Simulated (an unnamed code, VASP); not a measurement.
One calculation of InSb, two programs

```
In Sb
1.0
     5.24764    0.00000    0.00000
     0.00000    5.59540    0.00000
     0.00000    0.00000    3.00047
In Sb
2 2
Direct
  0.00000 0.00000 0.14476
  0.50000 0.50000 0.85524
  0.50000 0.00000 0.69334
  0.00000 0.50000 0.30666
```

Change from the starting cell: volume scaled by 0.94, ions relaxed.

Alike in both runs: functional PBE; k mesh 9 × 8 × 15; occupations fermi-dirac, width 0.05 eV; no spin polarisation.

The unnamed code relaxed the structure, and its values are those at the end. VASP's run is a single point on that final structure, the one shown.

|  | VASP | unnamed code |
| --- | --- | --- |
| version | VASP 6.6.1 | unnamed code |
| potentials or method | VASP PAW PBE potentials, release 64 (In_d, Sb) | plane-wave PAW, scalar-relativistic |
| plane-wave cutoff (eV) | 520 | 420 |
| valence electrons in the cell | 36 | 56 |

```csv
,VASP,unnamed code,unnamed code less VASP
pressure (GPa),20.9,20.9,-0.04
rms of the force components (eV/Å),0.005,0.003,-0.0011
```

VASP's potentials hold 36 valence electrons a cell and the unnamed code's 56, so a difference there can come from the potentials and not from the codes. The unnamed code's warnings: stress scf threshold loose.

Spin-orbit coupling is off throughout.

Time and hardware:

|  | unnamed code | VASP |
| --- | --- | --- |
| wall time | 137 s | not given |
| run on | 1 thread | 1 core |
| processor | Intel Xeon Platinum 8259CL (Skylake/Cascade Lake) | Intel Xeon 6975P-C (Granite Rapids) |
| launch command | `dft run input.yaml --threads 1 --pin off --max-ram 3072MiB --backend cpu --events-out ev --progress --plain --runs-dir out` | `mpirun -np 1 vasp_std > vasp.out` |

Each run was timed once on a host shared with other jobs, which can slow it. The unnamed code's time covers its whole relaxation, of 5 steps. The unnamed code was a development build. These times show the scale of the cost.
